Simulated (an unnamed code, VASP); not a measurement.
**B2C: VASP beside the unnamed code**

```
B C
1.0
    -2.83557    0.06225   -0.00903
     0.12436   -5.40042   -0.02205
     1.03374    1.72505    6.03345
B C
8 4
Direct
  0.05957 0.21992 0.86254
  0.04582 0.73020 0.87124
  0.65135 0.28731 0.64685
  0.57449 0.91948 0.63218
  0.94778 0.26384 0.13238
  0.94140 0.78027 0.13254
  0.43756 0.04142 0.36377
  0.42072 0.76241 0.37457
  0.09518 0.93299 0.76291
  0.06968 0.43690 0.73697
  0.90356 0.08070 0.24361
  0.85290 0.54457 0.24043
```

Change from the starting cell: cell x1, atoms moved at random (sigma 0.1 Å) and cell strained at random (1.5 %), then relaxed without symmetry.

Alike in both runs: task relaxation of cell and atoms; functional PBE; k mesh 8 × 4 × 4; occupations gaussian, width 0.2 eV; no spin polarisation.

```csv
,VASP,unnamed code
version,VASP 6.6.1,unnamed code
potentials or method,"VASP PAW PBE potentials, release 64 (B, C)","scalar-relativistic, plane waves, PAW"
plane-wave cutoff (eV),600,420
valence electrons in the cell,40,40
```

|  | VASP | unnamed code | unnamed code less VASP |
| --- | --- | --- | --- |
| gap on the k mesh at the Fermi level, each at its own relaxed structure (eV) | none | none | - |
| relaxed volume (Å³/atom) | 7.63 | 7.64 | +0.013 |
| relaxed length of the cell vector where the two differ most in proportion (Å) | 2.755 | 2.757 | +0.0019 |

A gap of «none» marks a metal or a gap that the smearing closes.

How long it took:

|  | VASP | unnamed code |
| --- | --- | --- |
| wall time | not given | 137 s |
| run on | 1 core | 1 thread |
| processor | AMD EPYC 9R45 (Zen 5) | Intel Xeon at 2.7 GHz |
| launch command | `mpirun -np 1 vasp_std > vasp.out` | `dft run input.yaml --threads 1 --pin off --max-ram 2560MiB --backend cpu --events-out ev --progress --plain --runs-dir out` |

Each run was timed once on a host shared with other jobs, which can slow it. The unnamed code's time covers its whole relaxation, of 9 steps. The unnamed code was a development build.
